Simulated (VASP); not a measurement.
HC8: single point with PBE+D3(BJ)

System: HC8, a slab with vacuum.

```
C H
1.0
     4.93130    0.00000    0.00000
    -2.46565    4.27064    0.00000
     0.00000    0.00000   15.50003
C H
8 1
Direct
  0.33333 0.16667 0.25807
  0.33333 0.66667 0.25807
  0.83333 0.16667 0.25807
  0.83333 0.66667 0.25807
  0.16667 0.33333 0.25806
  0.16667 0.83333 0.25806
  0.66667 0.33333 0.25806
  0.66667 0.83333 0.25806
  0.33333 0.16667 0.33414
```

```yaml
Program: VASP 6.6.1
Task: single point
Functional: PBE
Dispersion: D3(BJ)
Potentials_or_basis: VASP PAW PBE potentials, release 64 (C, H)
Cutoff: 520 eV
k_mesh: 6 × 6 × 1
Occupations: gaussian, width 0.1 eV
Spin: collinear spin
Starting_moments: "[0.0, 0.0, 0.0, 0.0, 0.0, 0.0, 0.0, 0.0, 1.0] μB"
Dipole_correction: yes
Further_INCAR_settings: ALGO = Normal; EDIFF = 1e-06; NBANDS = 30
```

```json
{
  "Largest force": "3.524 eV/Å",
  "Net moment": "0.50 μB per cell",
  "Site moments": "C -0.01, +0.06, +0.08 (each value once); H +0.04 μB",
  "Valence electrons inside the program's atomic spheres": "C 2.74, 2.65, 2.66 (each value once); H 0.59",
  "Dispersion energy per atom": "-0.084 eV"
}
```

Forces on the atoms (eV/Å):
```
C    0.000  0.000  3.524
C   -0.414 -0.239 -0.082
C    0.000  0.478 -0.082
C    0.414 -0.239 -0.082
C   -2.481  1.433 -1.133
C    0.000 -2.865 -1.133
C    2.481  1.433 -1.133
C    0.000  0.000  0.080
H    0.000  0.000  0.042
```

Levels at points of the mesh, in eV from the Fermi level:
Spin up:
```tsv
k point	band 14	band 15	band 16	band 17	band 18	band 19	band 20	band 21
(0.00, 0.00, 0.00)	-3.81	-3.19	-3.19	-0.43	0.74	0.74	1.54	3.07
(0.50, 0.00, 0.00)	-5.66	-4.46	-3.59	0.37	1.95	2.77	4.00	4.86
```
Spin down:
```csv
k point,band 14,band 15,band 16,band 17,band 18,band 19
"(0.00, 0.00, 0.00)",-3.77,-3.02,-3.02,-0.06,0.87,0.87
"(0.50, 0.00, 0.00)",-5.63,-4.29,-3.43,0.73,2.10,2.93
```

It took 3.1 min on 1 thread of Intel Xeon 8481C (shared host), peak memory 0.63 GiB.

Caveat: a moment this small can come from the mesh or the smearing.
